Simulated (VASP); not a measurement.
The system is Li2Se.

```
CELL_PARAMETERS angstrom
0.00000 3.00250 3.00250
3.00250 0.00000 3.00250
3.00250 3.00250 0.00000
ATOMIC_POSITIONS crystal
Li 0.25000 0.25000 0.25000
Li 0.75000 0.75000 0.75000
Se 0.00000 0.00000 0.00000
```

```yaml
Program: VASP 6.6.1
Task: relaxation of cell and atoms
Functional: LDA
Potentials_or_basis: VASP PAW LDA potentials, release 64 (Li_sv, Se)
Cutoff: 750 eV
k_mesh: 8 × 8 × 8
Occupations: gaussian, width 0.02 eV
Spin: no spin polarisation
```

At the start: pressure -2.6 GPa; volume 18.05 Å³/atom.

Where does the relaxation end?

Over 3 steps the energy falls by 11.9 meV/atom and the volume is 16.72 Å³/atom (-7.4 %); space group Fm-3m (No. 225, to 0.1 Å) before and after.

The path:
```
step  energy change (eV)  largest force (eV/Å)  pressure (GPa)  volume (Å³)
   1              0.0000                0.0000           -2.63        54.14
   2             -0.0283                0.0000           -1.29        51.85
   3             -0.0357                0.0000           -0.08        50.15
```

Final structure:
```
Li Se
1.0
     0.00000    2.92703    2.92703
     2.92703    0.00000    2.92703
     2.92703    2.92703    0.00000
Li Se
2 1
Direct
  0.25000 0.25000 0.25000
  0.75000 0.75000 0.75000
  0.00000 0.00000 0.00000
```

Run time: the LDA cell relaxation behind this (3 atoms in its input) took 69 s of wall time on one MPI rank of AMD EPYC 7R13 (Zen 3). The command was `mpirun -np 1 vasp_std > vasp.out`. The host was shared with other jobs.
